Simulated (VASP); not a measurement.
Write the native input for VASP 6.6.1 that does the following.

```yaml
Task: single point
Functional: PBE
Potentials_or_basis: VASP PAW PBE potentials, release 64 (Ta_pv, Ge_d, W_sv)
Cutoff: 500 eV
k_mesh: 5 × 5 × 2
Occupations: gaussian, width 0.2 eV
Spin: no spin polarisation
Dipole_correction: no
Further_INCAR_settings: ALGO = Normal; EDIFF = 1e-06; NBANDS = 50
```

The structure of TaGe3W2 lies in POSCAR:

```
TaGe3W2
1.0
    3.1279155548      0.0000000000      0.0000000000
    0.0000000000      3.1279155548      0.0000000000
    0.0000000000      0.0000000000      9.6784642963
Ta Ge W
1 3 2
Direct
    0.5000000000      0.5000000000      0.5000000000
    0.0000000000      0.0000000000      0.0000000000
    0.0000000000      0.0000000000      0.6814108698
    0.0000000000      0.0000000000      0.3185891302
    0.5000000000      0.5000000000      0.8385564653
    0.5000000000      0.5000000000      0.1614435347
```

The cell was generated, and may not be a known phase.

The input as run:

INCAR

```
PREC = Accurate
ENCUT = 500
EDIFF = 1E-6
ISMEAR = 0
SIGMA = 0.2
LREAL = F
LASPH = T
NELM = 120
ALGO = Normal
ISIF = 2
LWAVE = F
LCHARG = F
GGA = PE
NBANDS = 50
GGA_COMPAT = F
```

KPOINTS

```
Automatic mesh
0
Gamma
  5 5 2
```

Potentials or basis: VASP PAW PBE potentials, release 64 (Ta_pv, Ge_d, W_sv).

The run is started by

```console
$ cat potpaw_PBE.64/Ta_pv/POTCAR potpaw_PBE.64/Ge_d/POTCAR potpaw_PBE.64/W_sv/POTCAR > POTCAR
$ mpirun -np 1 vasp_std > vasp.out
```

Results of the run:

- Pressure: 0.1 GPa
- Largest force: 0.064 eV/Å
- Band gap on the k mesh: zero (an odd number of electrons rules out a gap without spin polarisation)

Caveat: the k points lie up to 0.40 Å⁻¹ apart, too coarse for converged energies and pressures of a metal; spin-orbit coupling is left out, which moves the levels of the heavy elements; an odd number of electrons without spin polarisation forces a metal; a magnetic or distorted state may lie lower.

Run time: 38 s on 1 thread of Intel Xeon 8481C, with other jobs on the host, peak memory 0.22 GiB.
